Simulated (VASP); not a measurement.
Wanted: the native input for a VASP 6.6.1 run.

| Property | Result |
| --- | --- |
| Task | single point |
| Functional | PBEsol |
| Dispersion | D4 |
| Potentials or basis | VASP PAW PBE potentials, release 64 (Se, W_sv) |
| Cutoff | 400 eV |
| k mesh | 12 × 12 × 1 |
| Occupations | gaussian, width 0.03 eV |
| Spin | no spin polarisation |
| Dipole correction | yes |
| Further INCAR settings | ALGO = Normal; EDIFF = 1e-06; NBANDS = 20; NELMDL = -8 |

The structure of WSe2 lies in POSCAR:

```
WSe2
1.0
    3.2499138491      0.0000000000      0.0000000000
   -1.6249569246      2.8145079535      0.0000000000
    0.0000000000      0.0000000000     30.5199999966
Se W
2 1
Direct
    0.6666666667      0.3333333333      0.2294236837
    0.6666666667      0.3333333333      0.3393836558
    0.3333333333      0.6666666667      0.2844036698
```

These files were run (other wordings do the same):

INCAR

```
SYSTEM = WSe2
PREC     = Accurate       ! precision mode
ENCUT    = 400            ! plane-wave cutoff, eV
EDIFF    = 1E-6           ! SCF threshold, eV
ISMEAR   = 0              ! smearing method
SIGMA    = 0.03           ! smearing width, eV
LREAL    = .FALSE.        ! projectors in reciprocal space
LASPH    = .TRUE.         ! aspherical terms in the spheres
NELM     = 120            ! most SCF steps
ALGO     = Normal         ! electronic algorithm
ISIF     = 2              ! what is computed and relaxed
LWAVE    = .FALSE.        ! write WAVECAR
LCHARG   = .FALSE.        ! write CHGCAR
LDIPOL   = .TRUE.       
IDIPOL   = 3            
DIPOL    = 0.5 0.5 0.284
GGA      = PS             ! functional
IVDW     = 13             ! dispersion correction
NBANDS   = 20             ! bands
GGA_COMPAT= .FALSE.      
NELMDL   = -8
```

KPOINTS

```
Automatic mesh
0
G
  12 12 1
  0 0 0
```

Potentials or basis: VASP PAW PBE potentials, release 64 (Se, W_sv).

The run is started by

```bash
$ cat potpaw_PBE.64/Se/POTCAR potpaw_PBE.64/W_sv/POTCAR > POTCAR
$ mpirun -np 1 vasp_std > vasp.out
```

It gave:

| Quantity | Value |
| --- | --- |
| Largest force | 0.062 eV/Å |
| Band gap on the k mesh | 1.66 eV (least direct gap 1.77 eV) |
| Dispersion energy per atom | -0.194 eV |

Caveat: the PAW data sets were made with another functional, which shifts forces and pressure a little; spin-orbit coupling is left out, which moves the levels of the heavy elements.

Wall time 2.3 min on 1 thread of Intel Xeon 8481C, with other jobs on the host, peak memory 0.36 GiB.
